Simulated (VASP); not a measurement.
Crystal: Mg2BeS3.

```xyz
6
Lattice="3.9963 0.0000 0.0000 -1.9981 3.4609 0.0000 0.0000 0.0000 7.8887" Properties=species:S:1:pos:R:3 pbc="T T T"
Mg    0.0000    2.3072    5.9324
Mg    0.0000    2.3072    1.9563
Be    1.9981    1.1536    3.9444
S     1.9981    1.1536    0.0000
S     0.0000    0.0000    3.9444
S     0.0000    0.0000    0.0000
```

The cell was generated, and may not be a known phase.

* Program: VASP 6.6.1
* Task: relaxation of cell and atoms
* Functional: PBE
* Potentials or basis: VASP PAW PBE potentials, release 64 (Mg, Be, S)
* Cutoff: 600 eV
* k mesh: 4 × 4 × 2
* Occupations: gaussian, width 0.15 eV
* Spin: no spin polarisation

At the start: pressure 0.5 GPa; volume 18.18 Å³/atom.

Q: How do energy, volume and symmetry change on relaxing?

A: Over 10 steps the energy falls by 110.2 meV/atom and the volume is 17.06 Å³/atom (-6.2 %); space group P-6m2 (No. 187, to 0.1 Å) before and after.

The path:
```tsv
step	energy change (eV)	largest force (eV/Å)	pressure (GPa)	volume (Å³)
1	0.0000	0.3598	0.45	109.11
2	-0.1941	0.3247	-1.13	109.82
3	-0.4241	0.6187	-4.39	110.77
4	-0.5474	0.5908	-2.94	106.34
5	-0.5799	0.3750	-1.41	102.79
6	-0.5809	0.4340	-1.68	103.35
7	-0.6251	0.3890	-0.52	101.85
8	-0.6368	0.3287	0.49	100.63
9	-0.6465	0.2669	0.35	101.06
10	-0.6612	0.0282	-0.03	102.37
```

Final structure:
```
Mg Be S
1.0
     4.19033    0.00000    0.00000
    -2.09516    3.62893    0.00000
     0.00000    0.00000    6.73185
Mg Be S
2 1 3
Direct
  0.33333 0.66667 0.77944
  0.33333 0.66667 0.22056
  0.66667 0.33333 0.50000
  0.66667 0.33333 0.00000
  0.00000 0.00000 0.50000
  0.00000 0.00000 0.00000
```

Caveat: the k points lie up to 0.47 Å⁻¹ apart in the final cell, too coarse for converged energies and pressures of a metal.

The PBE cell relaxation behind this (6 atoms in its input) took 4.7 min on one MPI rank of Intel Xeon 8481C. Launch command: `mpirun -np 1 vasp_std > vasp.out`. The host was shared with other jobs.
